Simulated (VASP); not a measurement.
# ZnSe (F-43m) in VASP: vibrations by perturbation theory with PBE

Aim: the vibrations by perturbation theory of ZnSe with PBE.

Everything below comes from runs of VASP 6.6.1. Logs are shortened: lines on timing, memory, paths and dates and some standing lists are left out, and cuts for length are marked.

## 1. The cell of the first run

The structure is cubic, space group F-43m (No. 216). Conventional cell: a = 5.733 Å, b = 5.733 Å, c = 5.733 Å, α = 90.00°, β = 90.00°, γ = 90.00°. Zn (site symmetry -43m) has 4 Se at 2.48 Å within 3.3 Å. Se (site symmetry -43m) has 4 Zn at 2.48 Å within 3.3 Å.

## 2. Vibrations by perturbation theory, PBE

Input file INCAR:

```
SYSTEM = ZnSe
PREC = Accurate
ENCUT = 500
EDIFF = 1E-8
ISMEAR = 0
SIGMA = 0.01
LREAL = .False.
LASPH = .True.
NELM = 120
ALGO = Normal
ISIF = 2
LWAVE = .False.
LCHARG = .True.
GGA = PE
IBRION = 8
NSW = 1
LEPSILON = .True.
GGA_COMPAT = .False.
```

Input file KPOINTS:

```
regular mesh
0
Gamma
  8 8 8
  0 0 0
```

Input file POSCAR:

```
ZnSe
1.0
    0.0000000000      2.8663043594      2.8663043594
    2.8663043594      0.0000000000      2.8663043594
    2.8663043594      2.8663043594      0.0000000000
Zn Se
1 1
Direct
    0.0000000000      0.0000000000      0.0000000000
    0.2500000000      0.2500000000      0.2500000000
```

Potentials or basis: VASP PAW PBE potentials, release 64 (Zn, Se).

The run is started by

```bash
$ cat potpaw_PBE.64/Zn/POTCAR potpaw_PBE.64/Se/POTCAR > POTCAR
$ mpirun -np 1 vasp_std > vasp.out
```

OUTCAR:

```text
SYSTEM = ZnSe
   PREC = Accurate
   ENCUT = 500
   EDIFF = 1E-8
   ISMEAR = 0
   LREAL = .False.
   LASPH = .True.
   NELM = 120
   ISIF = 2
   GGA = PE
   IBRION = 8
   NSW = 1
   LEPSILON = .True.

 ion  position               nearest neighbor table
   1  0.000  0.000  0.000-   2 2.48   2 2.48   2 2.48   2 2.48
   2  0.250  0.250  0.250-   1 2.48   1 2.48   1 2.48   1 2.48

  LATTYP: Found a face centered cubic cell.
 ALAT       =     5.7326087188

  Lattice vectors:

 A1 = (   0.0000000000,   2.8663043594,   2.8663043594)
 A2 = (   2.8663043594,   0.0000000000,   2.8663043594)
 A3 = (   2.8663043594,   2.8663043594,   0.0000000000)

Analysis of symmetry for initial positions (statically):
=====================================================================
 Subroutine PRICEL returns:
 Original cell was already a primitive cell.

 Routine SETGRP: Setting up the symmetry group for a
 face centered cubic supercell.

 Subroutine GETGRP returns: Found 24 space group operations
 (whereof 24 operations were pure point group operations)
 out of a pool of 48 trial point group operations.

The static configuration has the point symmetry T_d .

Analysis of symmetry for dynamics (positions and initial velocities):
=====================================================================
 Subroutine PRICEL returns:
 Original cell was already a primitive cell.

 Routine SETGRP: Setting up the symmetry group for a
 face centered cubic supercell.

 Subroutine GETGRP returns: Found 24 space group operations
 (whereof 24 operations were pure point group operations)
 out of a pool of 48 trial point group operations.

The dynamic configuration has the point symmetry T_d .

 Subroutine INISYM returns: Found 24 space group operations
 (whereof 24 operations are pure point group operations),
 and found     1 'primitive' translations

----------------------------------------------------------------------------------------

                                     Primitive cell

  volume of cell :      47.0974

  direct lattice vectors                    reciprocal lattice vectors
     0.000000000  2.866304359  2.866304359    -0.174440652  0.174440652  0.174440652
     2.866304359  0.000000000  2.866304359     0.174440652 -0.174440652  0.174440652
     2.866304359  2.866304359  0.000000000     0.174440652  0.174440652 -0.174440652

  length of vectors
     4.053566499  4.053566499  4.053566499     0.302140071  0.302140071  0.302140071

  position of ions in fractional coordinates (direct lattice)
     0.000000000  0.000000000  0.000000000
     0.250000000  0.250000000  0.250000000

  ion indices of the primitive-cell ions
   primitive index   ion index
                 1           1
                 2           2

----------------------------------------------------------------------------------------

 KPOINTS: regular mesh

Automatic generation of k-mesh.
 Grid dimensions read from file:
 generate k-points for:    8    8    8

 Generating k-lattice:

[... 533 lines left out ...]

 Free energy of the ion-electron system (eV)
  ---------------------------------------------------
  ---------------------------------------------------
  free energy    TOTEN  =        -0.99527725 eV

  energy without entropy =       -0.99527725

------------------------ aborting loop because EDIFF is reached ----------------------------------------

--------------------------------------- Ionic step        2  -------------------------------------------

------------------------ aborting loop because EDIFF is reached ----------------------------------------

--------------------------------------- Ionic step        3  -------------------------------------------

------------------------ aborting loop because EDIFF is reached ----------------------------------------

 PIEZOELECTRIC TENSOR FIELD DIRECTION 3  (e Angst)
 -----------------------------------------------------------------------------
    -0.00052 -2.14201  0.00000           (  0.00000  0.03575  0.00000)
    -2.14201 -0.00052  0.00000           (  0.03575  0.00000  0.00000)
     0.00000  0.00000 -0.00079           (  0.00000  0.00000 -0.00000)

 PIEZOELECTRIC TENSOR FIELD DIRECTION 3  (C/m^2)
 -----------------------------------------------------------------------------
    -0.00018 -0.72868  0.00000
    -0.72868 -0.00018  0.00000
     0.00000  0.00000 -0.00027

--------------------------------------- Ionic step        4  -------------------------------------------

------------------------ aborting loop because EDIFF is reached ----------------------------------------

[... ionic steps 5 to 6 ...]

--------------------------------------- Ionic step        7  -------------------------------------------

 Free energy of the ion-electron system (eV)
  ---------------------------------------------------
  ---------------------------------------------------
  free energy    TOTEN  =        -0.08273281 eV

  energy without entropy =       -0.08273281

------------------------ aborting loop because EDIFF is reached ----------------------------------------

 INTERNAL STRAIN TENSOR  FOR ION    2  DIRECTION 1   (eV/Angst):
 -----------------------------------------------------------------------------
     0.01092  0.00000  0.00000
     0.00000 -0.00009 -4.52270
     0.00000 -4.52270 -0.00009

 MACROSCOPIC STATIC DIELECTRIC TENSOR (including local field effects in DFT)
 ------------------------------------------------------
           8.053933     0.000000     0.000000
           0.000000     8.053933     0.000000
          -0.000000     0.000000     8.053933
 ------------------------------------------------------

 PIEZOELECTRIC TENSOR (including local field effects)  for field in x, y, z        (e  Angst)
          XX          YY          ZZ          XY          YZ          ZX
  --------------------------------------------------------------------------------
  x    -0.00000     0.00000    -0.00000     0.00000    -2.15746     0.00000
  y    -0.00000     0.00000    -0.00000     0.00000     0.00000    -2.15746
  z    -0.00000     0.00000    -0.00000    -2.15746     0.00000     0.00000

 PIEZOELECTRIC TENSOR (including local field effects)  for field in x, y, z        (C/m^2)
          XX          YY          ZZ          XY          YZ          ZX
  --------------------------------------------------------------------------------
  x    -0.00000     0.00000    -0.00000     0.00000    -0.73393     0.00000
  y    -0.00000     0.00000    -0.00000     0.00000     0.00000    -0.73393
  z    -0.00000     0.00000    -0.00000    -0.73393     0.00000     0.00000

 BORN EFFECTIVE CHARGES (including local field effects) (in |e|, cummulative output)
 ---------------------------------------------------------------------------------
 ion    1
    1     2.14269    -0.00000     0.00000
    2    -0.00000     2.14269    -0.00000
    3    -0.00000    -0.00000     2.14269
 ion    2
    1    -2.14269     0.00000    -0.00000
    2     0.00000    -2.14269     0.00000
    3     0.00000     0.00000    -2.14269

 INTERNAL STRAIN TENSOR FOR ION    2 for displacements in x,y,z  (eV/Angst):
          X           Y           Z          XY          YZ          ZX
  --------------------------------------------------------------------------------
  x     0.00000    -0.00000    -0.00000     0.00000    -4.52270     0.00000
  y     0.00000     0.00000     0.00000     0.00000     0.00000    -4.52270
  z    -0.00000    -0.00000     0.00000    -4.52270     0.00000     0.00000

 SECOND DERIVATIVES (NOT SYMMETRIZED)
 ------------------------------------
               1X          1Y          1Z          2X          2Y          2Z
  1X    -5.110093    0.000000    0.000000    5.110093    0.000000    0.000000
  1Y     0.000000   -5.110093    0.000000    0.000000    5.110093    0.000000
  1Z     0.000000    0.000000   -5.110093    0.000000    0.000000    5.110093
  2X     5.073178    0.000000    0.000000   -5.073178    0.000000    0.000000
  2Y     0.000000    5.073178    0.000000    0.000000   -5.073178    0.000000
  2Z     0.000000    0.000000    5.073178    0.000000    0.000000   -5.073178

 Eigenvectors and eigenvalues of the dynamical matrix
 ----------------------------------------------------

   1 f  =    5.899337 THz    37.066630 2PiTHz  196.780713 cm-1    24.397688 meV
             X         Y         Z           dx          dy          dz
      0.000000  0.000000  0.000000     0.000000    0.740810    0.000000
      1.433152  1.433152  1.433152     0.000000   -0.671715    0.000000
[... 21 lines left out ...]
   6 f/i=    0.010642 THz     0.066863 2PiTHz    0.354967 cm-1     0.044010 meV
             X         Y         Z           dx          dy          dz
      0.000000  0.000000  0.000000     0.000000    0.000000   -0.671715
      1.433152  1.433152  1.433152     0.000000    0.000000   -0.740810

--------------------------------------------------------------------------------------------------------

 MACROSCOPIC STATIC DIELECTRIC TENSOR IONIC CONTRIBUTION
 ------------------------------------------------------
           3.464409    -0.000000    -0.000000
          -0.000000     3.464409    -0.000000
          -0.000000    -0.000000     3.464409
 ------------------------------------------------------

 ELASTIC MODULI CONTR FROM IONIC RELAXATION (kBar)
 Direction    XX          YY          ZZ          XY          YZ          ZX
 --------------------------------------------------------------------------------
 XX          -0.0000     -0.0000     -0.0000     -0.0000      0.0000      0.0000
 YY          -0.0000     -0.0000     -0.0000     -0.0000     -0.0000      0.0000
 ZZ          -0.0000     -0.0000     -0.0000      0.0000     -0.0000      0.0000
 XY          -0.0000     -0.0000      0.0000   -136.9845      0.0000      0.0000
 YZ           0.0000     -0.0000     -0.0000      0.0000   -136.9845      0.0000
 ZX           0.0000      0.0000      0.0000      0.0000      0.0000   -136.9845
 --------------------------------------------------------------------------------

 PIEZOELECTRIC TENSOR IONIC CONTR  for field in x, y, z        (C/m^2)
          XX          YY          ZZ          XY          YZ          ZX
  --------------------------------------------------------------------------------
  x     0.00000     0.00000     0.00000     0.00000     0.64822    -0.00000
  y    -0.00000    -0.00000    -0.00000    -0.00000    -0.00000     0.64822
  z     0.00000     0.00000    -0.00000     0.64822    -0.00000    -0.00000
```

Run time: 6.3 min. Hardware: 1 thread of Intel Xeon 8481C, shared host; peak memory 0.3 GiB.

Results:

```yaml
Electronic_dielectric_tensor_diagonal: 8.05
Born_charges_mean_of_the_diagonal: Zn +2.14; Se -2.14 e
Highest_phonon_frequency_at_Γ_LO-TO_splitting_left_out: 197 cm⁻¹
```

Phonon frequencies in cm⁻¹ (negative: imaginary):
| q point | frequencies |
| --- | --- |
| (0.000, 0.000, 0.000) | 0 0 0 197 197 197 |

Electronic dielectric tensor:
```
8.05 0.00 0.00
0.00 8.05 0.00
0.00 0.00 8.05
```

Born effective charge tensors (e):
atom 1, Zn
```
2.14 0.00 0.00
0.00 2.14 0.00
0.00 0.00 2.14
```
atom 2, Se
```
-2.14  0.00  0.00
 0.00 -2.14  0.00
 0.00  0.00 -2.14
```
